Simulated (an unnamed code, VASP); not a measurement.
## One calculation of MgZrH4, two programs

```
CELL_PARAMETERS angstrom
0.00000 3.03132 3.03132
3.03132 0.00000 3.03132
3.03132 3.03132 0.00000
ATOMIC_POSITIONS crystal
Mg 0.50000 0.50000 0.50000
Zr 0.75000 0.75000 0.75000
H 0.11755 0.11755 0.64736
H 0.64736 0.11755 0.11755
H 0.11755 0.11755 0.11755
H 0.11755 0.64736 0.11755
```

Change from the starting cell: species swapped into the CeCdNi4 type (F-43m, No. 216).

Alike in both runs: functional PBE; k mesh 3 × 3 × 3; occupations gaussian, width 0.15 eV; no spin polarisation.

The unnamed code relaxed the structure, and its values are those at the end. VASP's run is a single point on that final structure, the one shown.

|  | VASP | unnamed code |
| --- | --- | --- |
| version | VASP 6.6.1 | unnamed code |
| potentials or method | VASP PAW PBE potentials, release 64 (Mg, Zr_sv, H) | scalar-relativistic, plane waves, PAW |
| plane-wave cutoff (eV) | 600 | 420 |
| valence electrons in the cell | 18 | 26 |

```csv
,VASP,unnamed code,unnamed code less VASP
gap on the k mesh at the Fermi level (eV),none,none,-
pressure (GPa),-0.4,-0.4,+0.02
rms of the force components (eV/Å),0.004,0.005,+0.0005
```

A gap of «none» marks a metal or a gap that the smearing closes. VASP's potentials hold 18 valence electrons a cell and the unnamed code's 26, so a difference there can come from the potentials and not from the codes.

The k mesh is coarse, so the values compare programs but aren't converged.

Run times:

- unnamed code: 1.8 s of wall time on 1 thread of an Intel Xeon 6975P-C (Granite Rapids), started by `dft run input.yaml --threads 1 --pin off --max-ram 2560MiB --backend cpu --events-out ev --progress --plain --runs-dir out`.

Each time is that of a single run on a shared host, so it is rough. The unnamed code's time covers its whole relaxation, of 4 steps. The unnamed code was a development build. These times show the scale of the cost.
